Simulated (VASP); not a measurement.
# Ru (P6_3/mmc) in VASP: a series of runs

Runs on Ru. Level: LDA. Tasks: single point, relaxation of cell and atoms.

All numbers are computed with VASP 6.6.1; they aren't measurements. Logs are shortened: lines on timing, memory, paths and dates and some standing lists are left out, and cuts for length are marked.

### Step 1. The cell of the first run

It takes space group P6_3/mmc (No. 194, hexagonal). Conventional cell: a = 2.652 Å, b = 2.652 Å, c = 4.190 Å, α = 90.00°, β = 90.00°, γ = 120.00°. Ru (site symmetry -6m2) has 12 Ru at 2.59 to 2.65 Å within 3.4 Å.

### Step 2. Single point, LDA

INCAR reads:

```
PREC = Accurate
ENCUT = 560
EDIFF = 1E-6
ISMEAR = -1
SIGMA = 0.1
LREAL = False
LASPH = True
NELM = 120
ALGO = Normal
ISIF = 2
LWAVE = False
LCHARG = False
NBANDS = 23
GGA_COMPAT = False
```

KPOINTS reads:

```
Automatic mesh
0
Gamma
  20 20 12
```

POSCAR reads:

```
Ru
1.0
    2.6521121182      0.0000000000      0.0000000000
   -1.3260560591      2.2967964680      0.0000000000
    0.0000000000      0.0000000000      4.1896030487
Ru
2
Direct
    0.3333333333      0.6666666667      0.2500000000
    0.6666666667      0.3333333333      0.7500000000
```

Potentials or basis: VASP PAW LDA potentials, release 64 (Ru_sv).

The run is started by

```bash
$ cat potpaw_LDA.64/Ru_sv/POTCAR > POTCAR
$ mpirun -np 1 vasp_std > vasp.out
```

OUTCAR:

```text
PREC = Accurate
   ENCUT = 560
   EDIFF = 1E-6
   ISMEAR = -1
   LREAL = False
   LASPH = True
   NELM = 120
   ISIF = 2

 ion  position               nearest neighbor table
   1  0.333  0.667  0.250-   2 2.59   2 2.59   2 2.59   2 2.59   2 2.59   2 2.59
   2  0.667  0.333  0.750-   1 2.59   1 2.59   1 2.59   1 2.59   1 2.59   1 2.59

  LATTYP: Found a hexagonal cell.
 ALAT       =     2.6521121182
 C/A-ratio  =     1.5797232025

  Lattice vectors:

 A1 = (   2.6521121182,   0.0000000000,   0.0000000000)
 A2 = (  -1.3260560591,   2.2967964680,   0.0000000000)
 A3 = (   0.0000000000,   0.0000000000,   4.1896030487)

Analysis of symmetry for initial positions (statically):
=====================================================================
 Subroutine PRICEL returns:
 Original cell was already a primitive cell.

 Routine SETGRP: Setting up the symmetry group for a
 hexagonal supercell.

 Subroutine GETGRP returns: Found 24 space group operations
 (whereof 12 operations were pure point group operations)
 out of a pool of 24 trial point group operations.

The static configuration has the point symmetry D_3d.
 The point group associated with its full space group is D_6h.

Analysis of symmetry for dynamics (positions and initial velocities):
=====================================================================
 Subroutine PRICEL returns:
 Original cell was already a primitive cell.

 Routine SETGRP: Setting up the symmetry group for a
 hexagonal supercell.

 Subroutine GETGRP returns: Found 24 space group operations
 (whereof 12 operations were pure point group operations)
 out of a pool of 24 trial point group operations.

The dynamic configuration has the point symmetry D_3d.
 The point group associated with its full space group is D_6h.

 Subroutine INISYM returns: Found 24 space group operations
 (whereof 12 operations are pure point group operations),
 and found     1 'primitive' translations

----------------------------------------------------------------------------------------

                                     Primitive cell

  volume of cell :      25.5204

  direct lattice vectors                    reciprocal lattice vectors
     2.652112118  0.000000000  0.000000000     0.377057966  0.217694518  0.000000000
    -1.326056059  2.296796468  0.000000000     0.000000000  0.435389036  0.000000000
     0.000000000  0.000000000  4.189603049     0.000000000  0.000000000  0.238686097

  length of vectors
     2.652112118  2.652112118  4.189603049     0.435389036  0.435389036  0.238686097

  position of ions in fractional coordinates (direct lattice)
     0.333333333  0.666666667  0.250000000
     0.666666667  0.333333333  0.750000000

  ion indices of the primitive-cell ions
   primitive index   ion index
                 1           1
                 2           2

----------------------------------------------------------------------------------------

 KPOINTS: Automatic mesh

Automatic generation of k-mesh.
 Grid dimensions read from file:
 generate k-points for:   20   20   12

 Generating k-lattice:

  Cartesian coordinates                     Fractional coordinates (reciprocal lattice)
     0.018852898  0.010884726  0.000000000     0.050000000 -0.000000000  0.000000000
     0.000000000  0.021769452  0.000000000     0.000000000  0.050000000  0.000000000
     0.000000000  0.000000000  0.019890508     0.000000000  0.000000000  0.083333333

  Length of vectors
     0.021769452  0.021769452  0.019890508

  Shift w.r.t. Gamma in fractional coordinates (k-lattice)
     0.000000000  0.000000000  0.000000000

 Subroutine IBZKPT returns following result:
 ===========================================

 Found    308 irreducible k-points:

 Following reciprocal coordinates:
            Coordinates               Weight
  0.000000  0.000000  0.000000      1.000000
  0.050000 -0.000000  0.000000      6.000000
  0.100000  0.000000  0.000000      6.000000
  0.150000  0.000000  0.000000      6.000000
  0.200000  0.000000  0.000000      6.000000
  0.250000  0.000000  0.000000      6.000000
[... 16 lines left out ...]
  0.200000  0.100000  0.000000     12.000000
  0.250000  0.100000  0.000000     12.000000
 [... further k-points ...]
   k-points           NKPTS =    308   k-points in BZ     NKDIM =    308   number of bands    NBANDS=     23
   number of dos      NEDOS =    301   number of ions     NIONS =      2
   total plane-waves  NPLWV =  12800
   dimension x,y,z NGX =    20 NGY =   20 NGZ =   32
   dimension x,y,z NGXF=    40 NGYF=   40 NGZF=   64
   ions per type =               2
   NGX,Y,Z   is equivalent  to a cutoff of  12.54, 12.54, 12.70 a.u.
   NGXF,Y,Z  is equivalent  to a cutoff of  25.07, 25.07, 25.40 a.u.
 SYSTEM =  unknown system
   PREC   = accura    normal or accurate (medium, high low for compatibility)
   ISTART =      0    job   : 0-new  1-cont  2-samecut
   ICHARG =      2    charge: 1-file 2-atom 10-const
   ISPIN  =      1    spin polarized calculation?
   LNONCOLLINEAR =      F non collinear calculations
   LSORBIT =      F    spin-orbit coupling
   LASPH  =      T    aspherical Exc in radial PAW
   ENCUT  =  560.0 eV  41.16 Ry    6.42 a.u.   5.12  5.12  8.08*2*pi/ulx,y,z
   NELM   =    120;   NELMIN=  2; NELMDL= -5     # of ELM steps
   EDIFF  = 0.1E-05   stopping-criterion for ELM
   LREAL  =      F    real-space projection
   EDIFFG = 0.1E-04   stopping-criterion for IOM
   NSW    =      0    number of steps for IOM
   IBRION =     -1    ionic relax: 0-MD 1-quasi-New 2-CG
   NFREE  =      0    steps in history (QN), initial steepest desc. (CG)
   ISIF   =      2    stress and relaxation
   ISYM   =      2    0-nonsym 1-usesym 2-fastsym
   POTIM  = 0.5000    time-step for ionic-motion
   TEBEG  =    0.0;   TEEND  =   0.0 temperature during run
   PSTRESS=    0.0 pullay stress
   NELECT =      32.0000    total number of electrons
   NUPDOWN=      -1.0000    fix difference up-down
   EMIN   =  10.00;   EMAX   =-10.00  energy-range for DOS
   EFERMI =   0.00;   METHOD = LEGACY
   ISMEAR =    -1;   SIGMA  =   0.10  broadening in eV -4-tet -1-fermi 0-gaus
   EFERMI_NEDOS =   21; number of points for ismear=-14 and -15
   IALGO  =     38    algorithm
   IMIX   =      4    mixing-type and parameters
     AMIX     =   0.40;   BMIX     =  1.00
     AMIX_MAG =   1.60;   BMIX_MAG =  1.00
  volume/ion in A,a.u.               =      12.76        86.11
  Fermi-wavevector in a.u.,A,eV,Ry     =   1.765343  3.336014 42.401678  3.116435
  Thomas-Fermi vector in A             =   2.833143
   LORBIT       =      0    0 simple, 1 ext, 2 COOP (PROOUT), +10 PAW based schemes
   GGA     = CA    functional components
   LHFCALC =     F    Hartree Fock is set to
   AEXX    =    0.0000 exact exchange contribution
   IVDW    =     0    specifies the selected vdW correction
   LEPSILON=     F    determine dielectric tensor
   LRPA    =     F    only Hartree local field effects (RPA)
 non-spin polarized calculation
  energy-cutoff  :      560.00
  volume of cell :       25.52
 maximum number of plane-waves:       788
   NGX = 11   NGY = 11   NGZ = 17

 number of electron      31.9999996 magnetization

 Free energy of the ion-electron system (eV)
  ---------------------------------------------------
  ext. energy  EPLUGINS =         0.00000000
  ---------------------------------------------------
  free energy    TOTEN  =       -21.40194883 eV

  energy without entropy =      -21.35304801  energy(sigma->0) =      -21.37749842

 E-fermi :  16.2925     XC(G=0): -14.9049

 val. band max:       16.2906729432   @ k =   0.4000   0.0500   0.3333
 cond. band min:      16.2973776432   @ k =   0.4000   0.0000   0.3333
 fundamental gap:      0.0067046999
 Fermi energy:        16.2925109123

 k-point     1 :       0.0000    0.0000    0.0000
  band No.  band energies     occupation
      1     -56.6099      2.00000
      2     -56.3373      2.00000
      3     -27.4501      2.00000
      4     -26.2884      2.00000
      5     -26.2884      2.00000
      6     -26.0774      2.00000
[... 15 lines left out ...]
     22      31.1291      0.00000
     23      33.7103      0.00000

 k-point     2 :       0.0500   -0.0000    0.0000
  band No.  band energies     occupation
      1     -56.6050      2.00000
      2     -56.3354      2.00000
      3     -27.4395      2.00000
      4     -26.3113      2.00000
      5     -26.2962      2.00000
      6     -26.1013      2.00000
[... 15 lines left out ...]
     22      31.3161      0.00000
     23      33.8295      0.00000

 k-point     3 :       0.1000    0.0000    0.0000
  band No.  band energies     occupation
      1     -56.5909      2.00000
      2     -56.3300      2.00000
      3     -27.4081      2.00000
      4     -26.3780      2.00000
      5     -26.3185      2.00000
      6     -26.1700      2.00000
[... 15 lines left out ...]
     22      31.8255      0.00000
     23      34.1527      0.00000

 k-point     4 :       0.1500    0.0000    0.0000
  band No.  band energies     occupation
      1     -56.5685      2.00000
      2     -56.3218      2.00000
      3     -27.3574      2.00000
      4     -26.4818      2.00000
      5     -26.3523      2.00000
      6     -26.2753      2.00000
[... 15 lines left out ...]
     22      32.4296      0.00000
     23      34.4872      0.00000

 k-point     5 :       0.2000    0.0000    0.0000
  band No.  band energies     occupation
      1     -56.5395      2.00000
      2     -56.3122      2.00000
      3     -27.2900      2.00000
      4     -26.6124      2.00000
      5     -26.4052      2.00000
      6     -26.3938      2.00000
[... 15 lines left out ...]
     22      32.3680      0.00000
     23      34.0889      0.00000

 k-point     6 :       0.2500    0.0000    0.0000
  band No.  band energies     occupation
      1     -56.5062      2.00000
      2     -56.3026      2.00000
      3     -27.2092      2.00000
      4     -26.7570      2.00000
      5     -26.5457      2.00000
      6     -26.4385      2.00000
[... 15 lines left out ...]
     22      31.1485      0.00000
     23      33.1795      0.00000

 k-point     7 :       0.3000    0.0000    0.0000
  band No.  band energies     occupation
      1     -56.4711      2.00000
      2     -56.2945      2.00000
      3     -27.1197      2.00000
      4     -26.9011      2.00000
      5     -26.6829      2.00000
      6     -26.4821      2.00000
[... 353 lines left out ...]
     22      28.9124      0.00000
     23      29.3512      0.00000

 k-point    21 :       0.1000    0.1000    0.0000
  band No.  band energies     occupation
      1     -56.5557      2.00000
      2     -56.3174      2.00000
      3     -27.3279      2.00000
      4     -26.5176      2.00000
      5     -26.4292      2.00000
      6     -26.2825      2.00000
[... 15 lines left out ...]
     22      32.6758      0.00000
     23      34.8642      0.00000

 k-point    22 :       0.1500    0.1000    0.0000
  band No.  band energies     occupation
      1     -56.5277      2.00000
      2     -56.3086      2.00000
      3     -27.2619      2.00000
      4     -26.6264      2.00000
      5     -26.5310      2.00000
      6     -26.3467      2.00000
[... 15 lines left out ...]
     22      32.4599      0.00000
     23      33.7145      0.00000

 k-point    23 :       0.2000    0.1000    0.0000
  band No.  band energies     occupation
      1     -56.4956      2.00000
      2     -56.2999      2.00000
      3     -27.1828      2.00000
      4     -26.7566      2.00000
      5     -26.6358      2.00000
      6     -26.4158      2.00000
[... 15 lines left out ...]
     22      31.1344      0.00000
     23      32.6384      0.00000

 k-point    24 :       0.2500    0.1000    0.0000
  band No.  band energies     occupation
      1     -56.4617      2.00000
      2     -56.2927      2.00000
      3     -27.0949      2.00000
      4     -26.8918      2.00000
      5     -26.7353      2.00000
      6     -26.4832      2.00000
[... 15 lines left out ...]
     22      29.4254      0.00000
     23      31.5342      0.00000

 [... further k-points ...]

------------------------ aborting loop because EDIFF is reached ----------------------------------------

  FORCE on cell =-STRESS in cart. coord.  units (eV):
  Direction    XX          YY          ZZ          XY          YZ          ZX
  --------------------------------------------------------------------------------------
  -------------------------------------------------------------------------------------
  Total        1.6934851      1.6934851      1.6949977     -0.0000000      0.0000000      0.0000000
  in kB      106.3174876    106.3174876    106.4124444     -0.0000000      0.0000000      0.0000000
  external PRESSURE =     106.3491398 kB  Pullay stress =       0.0000000 kB

 VOLUME and BASIS-vectors are now :
 -----------------------------------------------------------------------------
  energy-cutoff  :      560.00
  volume of cell :       25.52
      direct lattice vectors                 reciprocal lattice vectors
     2.652112118  0.000000000  0.000000000     0.377057966  0.217694518  0.000000000
    -1.326056059  2.296796468  0.000000000     0.000000000  0.435389036  0.000000000
     0.000000000  0.000000000  4.189603049     0.000000000  0.000000000  0.238686097

 POSITION                                       TOTAL-FORCE (eV/Angst)
 -----------------------------------------------------------------------------------
     -0.00000      1.53120      1.04740        -0.000000      0.000000      0.000000
      1.32606      0.76560      3.14220         0.000000      0.000000      0.000000
 -----------------------------------------------------------------------------------
    total drift:                                0.000000     -0.000000      0.000000

  FREE ENERGIE OF THE ION-ELECTRON SYSTEM (eV)
  ---------------------------------------------------
  free  energy   TOTEN  =       -21.4019488293 eV

  energy  without entropy=      -21.3530480083  energy(sigma->0) =      -21.37749842
```

It took 78 s on 1 thread of AMD EPYC 7R13 (Zen 3), shared host; peak memory 0.22 GiB.

Results:

- Free energy: -21.4019 eV
- Pressure: 10.6 GPa
- Band gap on the k mesh: zero (bands 16 and 17 overlap by 3.59 eV)

Levels at points of the mesh, in eV from the Fermi level:
```csv
k point,band 12,band 13,band 14,band 15,band 16,band 17,band 18,band 19,band 20,band 21
"(0.00, 0.00, 0.00)",-2.90,-2.69,-2.14,-2.14,-1.57,-1.57,1.28,1.28,1.37,11.00
"(0.50, 0.00, 0.00)",-3.37,-2.27,-1.93,-1.68,1.56,2.03,2.13,4.41,6.55,11.52
"(0.00, 0.00, 0.50)",-3.09,-3.09,-3.09,-2.94,-2.94,0.59,0.59,0.59,0.59,14.43
"(0.50, 0.00, 0.50)",-5.00,-1.20,-1.20,0.47,0.47,1.85,1.85,3.63,3.63,11.19
```

Caveat: the cell stands under pressure.

[end of part 1 of 2]
